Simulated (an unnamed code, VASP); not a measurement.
## Two plane-wave programs on W

File INCAR:

```
SYSTEM = W
PREC     = Accurate       ! precision mode
ENCUT    = 520            ! plane-wave cutoff, eV
EDIFF    = 1E-6           ! SCF threshold, eV
ISMEAR   = 0              ! smearing method
SIGMA    = 0.15           ! smearing width, eV
LREAL    = .FALSE.        ! projectors in reciprocal space
LASPH    = .TRUE.         ! aspherical terms in the spheres
NELM     = 80             ! most SCF steps
ALGO     = Fast           ! electronic algorithm
ISIF     = 2              ! what is computed and relaxed
LWAVE    = .FALSE.        ! write WAVECAR
LCHARG   = .TRUE.         ! write CHGCAR
GGA      = PS             ! functional
LELF     = .TRUE.         ! ELF
LVHAR    = .TRUE.       
NBANDS   = 13             ! bands
```

File KPOINTS:

```
Automatic mesh
0
G
  30 30 30
  0 0 0
```

Contents of POSCAR:

```
W
1.0
   -1.4841833356      1.4841833356      1.7810200027
    1.4841833356     -1.4841833356      1.7810200027
    1.4841833356      1.4841833356     -1.7810200027
W
1
Direct
    0.0000000000      0.0000000000      0.0000000000
```

Input for the unnamed code:

```yaml
crystal:
  lattice:
    - [-1.4841833356, 1.4841833356, 1.7810200027]
    - [1.4841833356, -1.4841833356, 1.7810200027]
    - [1.4841833356, 1.4841833356, -1.7810200027]
  atoms:
    - { symbol: W, position: [0.0, 0.0, 0.0] }
basis:
  ecutwfc: 420
kpoints:
  mp_grid: { grid: [30, 30, 30] }
hamiltonian:
  xc: pbesol
scf:
  occupations: { method: gaussian, width: 0.15 }
output:
  forces: true
  stress: true
  eigenvalues: true
```

Alike in both runs: task single point; functional PBEsol; k mesh 30 × 30 × 30; occupations gaussian, width 0.15 eV; no spin polarisation.

```csv
,VASP,unnamed code
version,VASP 6.6.1,unnamed code
potentials or method,"VASP PAW PBE potentials, release 64 (W_sv)","scalar-relativistic, plane waves, PAW"
plane-wave cutoff (eV),520,420
valence electrons in the cell,14,14
```

VASP gave:

| Quantity | Value |
| --- | --- |
| gap on the k mesh at the Fermi level (eV) | none |
| pressure (GPa) | 4.5 |
| traceless stress, the component that is largest in VASP (GPa) | -22.05 |

**Question.** What did the unnamed code give for the same quantities?

**Answer.** gap on the k mesh at the Fermi level (eV): none; pressure (GPa): 3.9; traceless stress, the component that is largest in VASP (GPa): -22.01.

VASP's potentials were made for PBE, not for PBEsol. A gap of «none» marks a metal or a gap that the smearing closes.

Spin-orbit coupling is off throughout.

Time and hardware:

- unnamed code: 8.8 s of wall time on 1 thread of an Intel Xeon 6975P-C (Granite Rapids), started by `dft run input.yaml --threads 1 --pin off --max-ram 2560MiB --backend cpu --events-out ev --progress --plain --runs-dir out`.

Each time is that of a single run on a host shared with other jobs, which can slow it. A time includes anything else that the run computed. The unnamed code was a development build.
